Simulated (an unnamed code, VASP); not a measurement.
Two plane-wave programs on Be4Se3

```
CELL_PARAMETERS angstrom
3.38579 -4.70343 0.00000
3.38579 4.70343 0.00000
0.00000 0.00000 3.38625
ATOMIC_POSITIONS crystal
Be 0.25312 0.25312 0.50000
Be 0.74688 0.74688 0.50000
Be 0.73992 0.26008 0.00000
Be 0.26008 0.73992 0.00000
Se 0.50000 0.00000 0.50000
Se 0.00000 0.50000 0.50000
Se 0.00000 0.00000 0.00000
```

Change from the starting cell: species swapped into the Zr3S4 type (Cmmm, No. 65).

Alike in both runs: task relaxation of cell and atoms; functional PBE; k mesh 3 × 3 × 5; occupations gaussian, width 0.2 eV; no spin polarisation.

```csv
,VASP,unnamed code
version,VASP 6.6.1,unnamed code
potentials or method,"VASP PAW PBE potentials, release 64 (Be, Se)","scalar-relativistic, plane waves, PAW"
plane-wave cutoff (eV),600,420
valence electrons in the cell,26,56
```

```csv
,VASP,unnamed code,unnamed code less VASP
"gap on the k mesh at the Fermi level, each at its own relaxed structure (eV)",none,none,-
relaxed volume (Å³/atom),15.72,15.64,-0.080
relaxed length of the cell vector where the two differ most in proportion (Å),5.841,5.910,+0.0696
```

A gap of «none» marks a metal or a gap that the smearing closes. VASP's potentials hold 26 valence electrons a cell and the unnamed code's 56, so a difference there can come from the potentials and not from the codes.

The k mesh is coarse, so the values compare programs but aren't converged.

How long it took:

|  | VASP | unnamed code |
| --- | --- | --- |
| wall time | not given | 26 s |
| run on | 1 core | 1 thread |
| processor | AMD EPYC 7R13 | Intel Xeon Platinum 8259CL (Skylake/Cascade Lake) |
| launch command | `mpirun -np 1 vasp_std > vasp.out` | `dft run input.yaml --threads 1 --pin off --max-ram 2560MiB --backend cpu --events-out ev --progress --plain --runs-dir out` |

Each run was timed once on a shared host, so it is rough. The unnamed code's time covers its whole relaxation, of 8 steps. The unnamed code was a development build. These times show the scale of the cost.
